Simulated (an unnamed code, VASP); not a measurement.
# BP: VASP beside the unnamed code

INCAR

```
SYSTEM = BP
ALGO = Normal
DIPOL = 0.5 0.5 0.646
EDIFF = 1E-6
ENCUT = 420
GGA = PS
GGA_COMPAT = .False.
IDIPOL = 3
ISIF = 2
ISMEAR = 0
IVDW = 13
LASPH = .True.
LCHARG = .True.
LDIPOL = .True.
LELF = .True.
LREAL = .False.
LVACPOTAV = .True.
LVHAR = .True.
LWAVE = .False.
NBANDS = 11
NELM = 120
NELMDL = -8
PREC = Accurate
SIGMA = 0.04
```

File KPOINTS:

```
k-points
0
Gamma
  12 12 1
  0 0 0
```

Contents of POSCAR:

```
BP
1.0
    3.1631428092      0.0000000000      0.0000000000
   -1.5815714046      2.7393620286      0.0000000000
    0.0000000000      0.0000000000     21.3400000000
B P
1 1
Direct
    0.3333333333      0.6666666667      0.6466843024
    0.0000000000      0.0000000000      0.6455132354
```

Input for the unnamed code:

```yaml
crystal:
  lattice:
    - [3.1631428092, 0.0, 0.0]
    - [-1.5815714046, 2.7393620286, 0.0]
    - [0.0, 0.0, 21.34]
  atoms:
    - { symbol: B, position: [0.3333333333, 0.6666666667, 0.6466843024] }
    - { symbol: P, position: [0.0, 0.0, 0.6455132354] }
basis:
  ecutwfc: 420
kpoints:
  mp_grid: { grid: [12, 12, 1] }
hamiltonian:
  xc: pbesol
  dispersion: d4
  pseudopotentials: { kind: paw, paw: { folder: soft_1 } }
scf:
  occupations: { method: gaussian, width: 0.04 }
  n_extra_bands: 6
  max_iter: 160
output:
  forces: true
  eigenvalues: true
  write_density: true
  write_potential: true
  elf: true
  volumetric_format: npy
efield:
  axis: 3
  dipole_correction: true
```

Alike in both runs: task single point; functional PBEsol; dispersion D4; k mesh 12 × 12 × 1; occupations gaussian, width 0.04 eV; no spin polarisation.

```csv
,VASP,unnamed code
version,VASP 6.6.1,unnamed code
potentials or method,"VASP PAW PBE potentials, release 64 (B, P), cutoff 420 eV","scalar-relativistic, plane waves, PAW"
valence electrons in the cell,8,8
```

The unnamed code gave:

```
gap on the k mesh at the Fermi level (eV) : 0.82
least direct gap on the mesh (eV)         : 0.82
rms of the force components (eV/Å)        : 0.036
```

What did VASP give for the same quantities?

gap on the k mesh at the Fermi level (eV): 0.83; least direct gap on the mesh (eV): 0.83; rms of the force components (eV/Å): 0.035.

VASP's potentials were made for PBE, not for PBEsol, and the unnamed code warns of the same on its side. Atom by atom the forces differ by 0.000 eV/Å (rms over components). The unnamed code's warnings: xc potential rough in thin density.

Time and hardware:

|  | VASP | unnamed code |
| --- | --- | --- |
| wall time | not given | 2.9 s |
| run on | 1 core | 2 threads |
| processor | Intel Xeon 6975P-C (Granite Rapids) | Arm Neoverse V2 |
| launch command | `mpirun -np 1 vasp_std > vasp.out` | `dft run input.yaml --threads 2 --pin off --max-ram 5120MiB --backend cpu --events-out ev --progress --plain --runs-dir out` |

Each run was timed once on a shared host, so it is rough. A time includes anything else that the run computed. The unnamed code was a development build.
